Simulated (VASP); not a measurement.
# In3Sb2 (Pn-3m) in VASP: relaxation of cell and atoms with PBE

Aim: the relaxation of cell and atoms of In3Sb2 with PBE.

Program: VASP 6.6.1. These are calculated values, not measurements. Logs are shortened: lines on timing, memory, paths and dates and some standing lists are left out, and cuts for length are marked.

### 1 The cell of the first run

It takes space group Pn-3m (No. 224, cubic). Conventional cell: a = 6.654 Å, b = 6.654 Å, c = 6.654 Å, α = 90.00°, β = 90.00°, γ = 90.00°. Within 3.8 Å of In (site symmetry -42m) lie 4 Sb at 2.88 Å and 4 In at 3.33 Å. Sb (site symmetry -3m) has 6 In at 2.88 Å within 3.8 Å.

### 2 Relaxation of cell and atoms, PBE

The input, INCAR:

```
SYSTEM = In3Sb2
PREC = Accurate ; ENCUT = 500
EDIFF = 1E-7 ; ISMEAR = 0
SIGMA = 0.1 ; LREAL = .FALSE.
LASPH = .TRUE. ; NELM = 120
ALGO = Normal ; ISIF = 3
LWAVE = .FALSE. ; LCHARG = .FALSE.
GGA = PE ; IBRION = 2
NSW = 90 ; EDIFFG = -0.04
GGA_COMPAT = .FALSE. ; NELMIN = 4
```

The input, KPOINTS:

```
Automatic mesh
0
G
  4 4 4
  0 0 0
```

The input, POSCAR:

```
In3Sb2
1.0
    6.6539101255      0.0000000000      0.0000000000
    0.0000000000      6.6539101255      0.0000000000
    0.0000000000      0.0000000000      6.6539101255
In Sb
6 4
Direct
    0.0000000000      0.5000000000      0.5000000000
    0.0000000000      0.5000000000      0.0000000000
    0.5000000000      0.0000000000      0.5000000000
    0.0000000000      0.0000000000      0.5000000000
    0.5000000000      0.0000000000      0.0000000000
    0.5000000000      0.5000000000      0.0000000000
    0.2500000000      0.2500000000      0.2500000000
    0.2500000000      0.7500000000      0.7500000000
    0.7500000000      0.7500000000      0.2500000000
    0.7500000000      0.2500000000      0.7500000000
```

Potentials or basis: VASP PAW PBE potentials, release 64 (In_d, Sb).

Started as:

```console
> cat potpaw_PBE.64/In_d/POTCAR potpaw_PBE.64/Sb/POTCAR > POTCAR
> mpirun -np 1 vasp_std > vasp.out
```

OUTCAR:

```text
SYSTEM = In3Sb2
   PREC = Accurate
   ENCUT = 500
   EDIFF = 1E-7
   ISMEAR = 0
   LREAL = .FALSE.
   LASPH = .TRUE.
   NELM = 120
   ISIF = 3
   GGA = PE
   IBRION = 2
   NSW = 90
   EDIFFG = -0.04
   NELMIN = 4

 ion  position               nearest neighbor table
   1  0.000  0.500  0.500-   7 2.88   8 2.88   9 2.88  10 2.88   2 3.33   4 3.33   2 3.33   4 3.33

   2  0.000  0.500  0.000-   7 2.88   8 2.88   9 2.88  10 2.88   1 3.33   6 3.33   1 3.33   6 3.33

   3  0.500  0.000  0.500-   7 2.88   8 2.88   9 2.88  10 2.88   4 3.33   5 3.33   5 3.33   4 3.33

   4  0.000  0.000  0.500-   7 2.88   8 2.88   9 2.88  10 2.88   1 3.33   3 3.33   1 3.33   3 3.33

   5  0.500  0.000  0.000-   7 2.88   8 2.88   9 2.88  10 2.88   3 3.33   6 3.33   3 3.33   6 3.33

   6  0.500  0.500  0.000-   7 2.88   8 2.88   9 2.88  10 2.88   2 3.33   5 3.33   5 3.33   2 3.33

   7  0.250  0.250  0.250-   1 2.88   2 2.88   3 2.88   4 2.88   5 2.88   6 2.88
   8  0.250  0.750  0.750-   1 2.88   2 2.88   3 2.88   4 2.88   5 2.88   6 2.88
   9  0.750  0.750  0.250-   1 2.88   2 2.88   3 2.88   4 2.88   5 2.88   6 2.88
  10  0.750  0.250  0.750-   1 2.88   2 2.88   3 2.88   4 2.88   5 2.88   6 2.88

  LATTYP: Found a simple cubic cell.
 ALAT       =     6.6539101255

  Lattice vectors:

 A1 = (   6.6539101255,   0.0000000000,   0.0000000000)
 A2 = (   0.0000000000,   6.6539101255,   0.0000000000)
 A3 = (   0.0000000000,   0.0000000000,   6.6539101255)

Analysis of symmetry for initial positions (statically):
=====================================================================
 Subroutine PRICEL returns:
 Original cell was already a primitive cell.

 Routine SETGRP: Setting up the symmetry group for a
 simple cubic supercell.

 Subroutine GETGRP returns: Found 48 space group operations
 (whereof 24 operations were pure point group operations)
 out of a pool of 48 trial point group operations.

The static configuration has the point symmetry T_d .
 The point group associated with its full space group is O_h .

Analysis of symmetry for dynamics (positions and initial velocities):
=====================================================================
 Subroutine PRICEL returns:
 Original cell was already a primitive cell.

 Routine SETGRP: Setting up the symmetry group for a
 simple cubic supercell.

 Subroutine GETGRP returns: Found 48 space group operations
 (whereof 24 operations were pure point group operations)
 out of a pool of 48 trial point group operations.

The dynamic configuration has the point symmetry T_d .
 The point group associated with its full space group is O_h .

 Subroutine INISYM returns: Found 48 space group operations
 (whereof 24 operations are pure point group operations),
 and found     1 'primitive' translations

----------------------------------------------------------------------------------------

                                     Primitive cell

  volume of cell :     294.5987

  direct lattice vectors                    reciprocal lattice vectors
     6.653910126  0.000000000  0.000000000     0.150287572  0.000000000  0.000000000
     0.000000000  6.653910126  0.000000000     0.000000000  0.150287572  0.000000000
     0.000000000  0.000000000  6.653910126     0.000000000  0.000000000  0.150287572

  length of vectors
     6.653910126  6.653910126  6.653910126     0.150287572  0.150287572  0.150287572

  position of ions in fractional coordinates (direct lattice)
     0.000000000  0.500000000  0.500000000
     0.000000000  0.500000000  0.000000000
     0.500000000  0.000000000  0.500000000
     0.000000000  0.000000000  0.500000000
     0.500000000  0.000000000  0.000000000
     0.500000000  0.500000000  0.000000000
     0.250000000  0.250000000  0.250000000
     0.250000000  0.750000000  0.750000000
     0.750000000  0.750000000  0.250000000
     0.750000000  0.250000000  0.750000000

  ion indices of the primitive-cell ions
   primitive index   ion index
                 1           1
                 2           2
                 3           3
                 4           4
                 5           5
                 6           6
                 7           7
                 8           8
                 9           9
                10          10

----------------------------------------------------------------------------------------

 KPOINTS: Automatic mesh

Automatic generation of k-mesh.
 Grid dimensions read from file:
 generate k-points for:    4    4    4

 Generating k-lattice:

  Cartesian coordinates                     Fractional coordinates (reciprocal lattice)
     0.037571893  0.000000000  0.000000000     0.250000000  0.000000000  0.000000000
     0.000000000  0.037571893  0.000000000     0.000000000  0.250000000  0.000000000
     0.000000000  0.000000000  0.037571893     0.000000000  0.000000000  0.250000000

  Length of vectors
     0.037571893  0.037571893  0.037571893

  Shift w.r.t. Gamma in fractional coordinates (k-lattice)
     0.000000000  0.000000000  0.000000000

 Subroutine IBZKPT returns following result:
 ===========================================

 Found     10 irreducible k-points:

 Following reciprocal coordinates:
            Coordinates               Weight
  0.000000  0.000000  0.000000      1.000000
  0.250000  0.000000  0.000000      6.000000
  0.500000  0.000000  0.000000      3.000000
  0.250000  0.250000  0.000000     12.000000
  0.500000  0.250000  0.000000     12.000000
  0.500000  0.500000  0.000000      3.000000
  0.250000  0.250000  0.250000      8.000000
  0.500000  0.250000  0.250000     12.000000
  0.500000  0.500000  0.250000      6.000000
  0.500000  0.500000  0.500000      1.000000
   k-points           NKPTS =     10   k-points in BZ     NKDIM =     10   number of bands    NBANDS=     58
   number of dos      NEDOS =    301   number of ions     NIONS =     10
   total plane-waves  NPLWV = 125000
   dimension x,y,z NGX =    50 NGY =   50 NGZ =   50
   dimension x,y,z NGXF=   100 NGYF=  100 NGZF=  100
   ions per type =               6   4
   NGX,Y,Z   is equivalent  to a cutoff of  12.49, 12.49, 12.49 a.u.
   NGXF,Y,Z  is equivalent  to a cutoff of  24.98, 24.98, 24.98 a.u.
 SYSTEM =  In3Sb2
   PREC   = accura    normal or accurate (medium, high low for compatibility)
   ISTART =      0    job   : 0-new  1-cont  2-samecut
   ICHARG =      2    charge: 1-file 2-atom 10-const
   ISPIN  =      1    spin polarized calculation?
   LNONCOLLINEAR =      F non collinear calculations
   LSORBIT =      F    spin-orbit coupling
   LASPH  =      T    aspherical Exc in radial PAW
   ENCUT  =  500.0 eV  36.75 Ry    6.06 a.u.  12.13 12.13 12.13*2*pi/ulx,y,z
   NELM   =    120;   NELMIN=  4; NELMDL= -5     # of ELM steps
   EDIFF  = 0.1E-06   stopping-criterion for ELM
   LREAL  =      F    real-space projection
   EDIFFG = -.4E-01   stopping-criterion for IOM
   NSW    =     90    number of steps for IOM
   IBRION =      2    ionic relax: 0-MD 1-quasi-New 2-CG
   NFREE  =      1    steps in history (QN), initial steepest desc. (CG)
   ISIF   =      3    stress and relaxation
   ISYM   =      2    0-nonsym 1-usesym 2-fastsym
   POTIM  = 0.5000    time-step for ionic-motion
   TEBEG  =    0.0;   TEEND  =   0.0 temperature during run
   PSTRESS=    0.0 pullay stress
   NELECT =      98.0000    total number of electrons
   NUPDOWN=      -1.0000    fix difference up-down
   EMIN   =  10.00;   EMAX   =-10.00  energy-range for DOS
   EFERMI =   0.00;   METHOD = LEGACY
   ISMEAR =     0;   SIGMA  =   0.10  broadening in eV -4-tet -1-fermi 0-gaus
   EFERMI_NEDOS =   21; number of points for ismear=-14 and -15
   IALGO  =     38    algorithm
   IMIX   =      4    mixing-type and parameters
     AMIX     =   0.40;   BMIX     =  1.00
     AMIX_MAG =   1.60;   BMIX_MAG =  1.00
  volume/ion in A,a.u.               =      29.46       198.80
  Fermi-wavevector in a.u.,A,eV,Ry     =   1.134331  2.143575 17.506719  1.286708
  Thomas-Fermi vector in A             =   2.271035
   LORBIT       =      0    0 simple, 1 ext, 2 COOP (PROOUT), +10 PAW based schemes
   GGA     = PE    functional components
   LHFCALC =     F    Hartree Fock is set to
   AEXX    =    0.0000 exact exchange contribution
   IVDW    =     0    specifies the selected vdW correction
   LEPSILON=     F    determine dielectric tensor
   LRPA    =     F    only Hartree local field effects (RPA)
 conjugate gradient relaxation of ions
 non-spin polarized calculation
 Gauss-broadening in eV      SIGMA  =   0.10
  energy-cutoff  :      500.00
  volume of cell :      294.60
 maximum number of plane-waves:      7568
 NGX is ok and might be reduce to    50
   NGX = 25   NGY = 25   NGZ = 25

--------------------------------------- Ionic step        1  -------------------------------------------

 number of electron      98.0000075 magnetization

 Free energy of the ion-electron system (eV)
  ---------------------------------------------------
  ext. energy  EPLUGINS =         0.00000000
  ---------------------------------------------------
  free energy    TOTEN  =       -29.22485235 eV

  energy without entropy =      -29.19848456  energy(sigma->0) =      -29.21166845

 E-fermi :   6.8981     XC(G=0):  -9.3662

 val. band max:        6.8119576100   @ k =   0.2500   0.0000   0.0000
 cond. band min:       6.9303376851   @ k =   0.5000   0.2500   0.0000
 fundamental gap:      0.1183800751
 Fermi energy:         6.8980609648

 k-point     1 :       0.0000    0.0000    0.0000
  band No.  band energies     occupation
      1      -8.3576      2.00000
      2      -8.3474      2.00000
      3      -8.3474      2.00000
      4      -8.3474      2.00000
      5      -8.3136      2.00000
      6      -8.3136      2.00000
[... 684 lines left out ...]
  energy  without entropy=      -30.8734539962  energy(sigma->0) =      -30.88555931

--------------------------------------- Ionic step        3  -------------------------------------------

 number of electron      98.0000129 magnetization

 Free energy of the ion-electron system (eV)
  ---------------------------------------------------
  ext. energy  EPLUGINS =         0.00000000
  ---------------------------------------------------
  free energy    TOTEN  =       -31.03330299 eV

  energy without entropy =      -31.01199012  energy(sigma->0) =      -31.02264655

 E-fermi :   4.6799     XC(G=0):  -8.4896

 val. band max:        4.6407888715   @ k =   0.5000   0.5000   0.0000
 cond. band min:       4.7369649343   @ k =   0.5000   0.2500   0.0000
 fundamental gap:      0.0961760628
 Fermi energy:         4.6799253059

 k-point     1 :       0.0000    0.0000    0.0000
  band No.  band energies     occupation
      1     -10.0846      2.00000
      2     -10.0563      2.00000
      3     -10.0563      2.00000
      4     -10.0539      2.00000
      5     -10.0539      2.00000
      6     -10.0539      2.00000
[... 636 lines left out ...]
  FREE ENERGIE OF THE ION-ELECTRON SYSTEM (eV)
  ---------------------------------------------------
  free  energy   TOTEN  =       -31.0333029886 eV

  energy  without entropy=      -31.0119901212  energy(sigma->0) =      -31.02264655

 reached required accuracy - stopping structural energy minimisation
```

It took 12 min on 1 thread of Oxide Virtual Turin-like, shared host; peak memory 0.4 GiB.

What came out:

- Free energy: -31.0333 eV
- Relaxed volume: 36.05 Å³/atom
- Relaxed cell: a = 7.117 Å, b = 7.117 Å, c = 7.117 Å, α = 90.00°, β = 90.00°, γ = 90.00°
- Space group after relaxing (to 0.1 Å): Pn-3m (No. 224)
- Energy gained by relaxing: 180.8 meV/atom
- Ionic steps: 3
- Pressure after relaxing: 0.1 GPa
- Band gap on the k mesh: zero (bands 49 and 50 overlap by 0.47 eV)

The path:
| step | energy change (eV) | largest force (eV/Å) | pressure (GPa) | volume (Å³) |
| --- | --- | --- | --- | --- |
| 1 | 0.0000 | 0.0000 | 10.57 | 294.60 |
| 2 | -1.6728 | 0.0000 | -1.70 | 385.48 |
| 3 | -1.8085 | 0.0000 | 0.09 | 360.45 |

Final structure:
```
In Sb
1.0
     7.11676    0.00000    0.00000
     0.00000    7.11676    0.00000
     0.00000    0.00000    7.11676
In Sb
6 4
Direct
  0.00000 0.50000 0.50000
  0.00000 0.50000 0.00000
  0.50000 0.00000 0.50000
  0.00000 0.00000 0.50000
  0.50000 0.00000 0.00000
  0.50000 0.50000 0.00000
  0.25000 0.25000 0.25000
  0.25000 0.75000 0.75000
  0.75000 0.75000 0.25000
  0.75000 0.25000 0.75000
```

Caveat: the volume moved by over 15 % at a fixed basis, so the end points are rough; semilocal functionals underestimate gaps, and a narrow one can read as zero; spin-orbit coupling is left out, which moves the levels of the heavy elements.

The gap in the log of VASP goes by the Fermi energy; the results here count the filled bands.